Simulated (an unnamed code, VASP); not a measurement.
## Os: VASP beside the unnamed code

Contents of INCAR:

```
AGGAC = 0.0
ALDAC = 0.0
ALGO = Normal
EDIFF = 1E-7
ENCUT = 520
GGA = PE
ISIF = 2
ISMEAR = -1
LASPH = True
LCHARG = False
LREAL = False
LWAVE = False
NBANDS = 15
NELM = 60
PREC = Accurate
SIGMA = 0.05
```

File KPOINTS:

```
k-points
0
Gamma
  11 11 6
```

File POSCAR:

```
Os
1.0
    2.7877234178      0.0000000000      0.0000000000
   -1.3938617089      2.4142392985      0.0000000000
    0.0000000000      0.0000000000      4.4044215090
Os
2
Direct
    0.6666666667      0.3333333333      0.7500000000
    0.3333333333      0.6666666667      0.2500000000
```

Contents of input.yaml:

```yaml
crystal:
  lattice:
    - [2.7877234178, 0.0, 0.0]
    - [-1.3938617089, 2.4142392985, 0.0]
    - [0.0, 0.0, 4.404421509]
  atoms:
    - { symbol: Os, position: [0.6666666667, 0.3333333333, 0.75] }
    - { symbol: Os, position: [0.3333333333, 0.6666666667, 0.25] }
hamiltonian:
  xc: { exchange: pbe, correlation: none }
  pseudopotentials: { kind: paw }
kpoints:
  mp_grid: { grid: [11, 11, 6] }
scf:
  occupations: { method: fermi_dirac, width: 0.05 }
output:
  forces: true
  stress: true
  eigenvalues: true
  write_density: true
  write_potential: true
  elf: true
  volumetric_format: npy
```

Alike in both runs: task single point; functional PBE exchange alone; k mesh 11 × 11 × 6; occupations fermi-dirac, width 0.05 eV; no spin polarisation.

|  | VASP | unnamed code |
| --- | --- | --- |
| version | VASP 6.6.1 | unnamed code |
| potentials or method | VASP PAW PBE potentials, release 64 (Os) | unnamed-code PAW |
| plane-wave cutoff (eV) | 520 | 420 |
| valence electrons in the cell | 16 | 32 |

|  | VASP | unnamed code | unnamed code less VASP |
| --- | --- | --- | --- |
| gap on the k mesh at the Fermi level (eV) | none | none | - |
| pressure (GPa) | 20.6 | 19.9 | -0.65 |
| traceless stress, the component that is largest in VASP (GPa) | -0.38 | -0.35 | +0.028 |

VASP's potentials were made for PBE, not for PBE exchange alone. A gap of «none» marks a metal or a gap that the smearing closes. The functional is the same, so the differences come from potentials, cutoffs and numerics. VASP's potentials hold 16 valence electrons a cell and the unnamed code's 32, so a difference there can come from the potentials and not from the codes.

Neither program's run includes spin-orbit coupling.

How long it took:

- unnamed code: 1.6 s of wall time on 2 threads of an AMD EPYC 7B13 (Zen 3), started by `dft run input.yaml --threads 2 --pin off --max-ram 5120MiB --backend cpu --events-out ev --progress --plain --runs-dir out`.

Each run was timed once on a shared host, so it is rough. A time includes anything else that the run computed. The unnamed code was a development build.
